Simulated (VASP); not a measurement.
Set up this calculation in VASP 6.6.1, as the native input.

| Property | Result |
| --- | --- |
| Task | single point |
| Functional | PBE |
| Potentials or basis | VASP PAW PBE potentials, release 64 (Mg, Ti_sv, N) |
| Cutoff | 600 eV |
| k mesh | 3 × 3 × 3 |
| Occupations | gaussian, width 0.15 eV |
| Spin | collinear spin |
| Starting moments | [0.0, 0.0, 0.0, 1.0, 0.0, 0.0, 0.0] μB |
| Dipole correction | no |
| Further INCAR settings | ALGO = Normal; EDIFF = 1e-06; NBANDS = 30 |

The structure of Mg3TiN3 lies in POSCAR:

```
Mg3TiN3
1.0
    6.6834517640      0.0000000000      0.0000000000
   -3.3417258820      5.7880390126      0.0000000000
    0.0000000000      0.0000000000      3.7826144377
Mg Ti N
3 1 3
Direct
    0.5000000000      0.0000000000      0.5000000000
    0.0000000000      0.5000000000      0.5000000000
    0.5000000000      0.5000000000      0.5000000000
    0.0000000000      0.0000000000      0.5000000000
    0.0000000000      0.0000000000      0.0000000000
    0.3333333333      0.6666666667      0.5000000000
    0.6666666667      0.3333333333      0.5000000000
```

The cell was generated, and may not be a known phase.

These files were run (other wordings do the same):

INCAR

```
ALGO = Normal
EDIFF = 1E-6
ENCUT = 600
GGA = PE
GGA_COMPAT = F
ISIF = 2
ISMEAR = 0
ISPIN = 2
LASPH = T
LCHARG = F
LMAXMIX = 4
LORBIT = 11
LREAL = F
LWAVE = F
MAGMOM = 0 0 0 1 0 0 0
NBANDS = 30
NELM = 200
PREC = Accurate
SIGMA = 0.15
```

KPOINTS

```
k-points
0
Gamma
  3 3 3
```

Potentials or basis: VASP PAW PBE potentials, release 64 (Mg, Ti_sv, N).

Run with:

```console
$ cat potpaw_PBE.64/Mg/POTCAR potpaw_PBE.64/Ti_sv/POTCAR potpaw_PBE.64/N/POTCAR > POTCAR
$ mpirun -np 1 vasp_std > vasp.out
```

It gave:

```json
{
 "Pressure": "0.1 GPa",
 "Net moment": "1.54 μB per cell",
 "Site moments": "Mg +0.00; Ti +0.72; N -0.04, +0.16 (each value once) μB",
 "Valence electrons inside the program's atomic spheres": "Mg 0.42; Ti 10.27; N 3.64"
}
```

Caveat: the k points lie up to 0.55 Å⁻¹ apart.

Run time: 97 s on 1 thread of AMD EPYC 9R45 96-Core Processor (Zen 5), with other jobs on the host, peak memory 0.34 GiB.
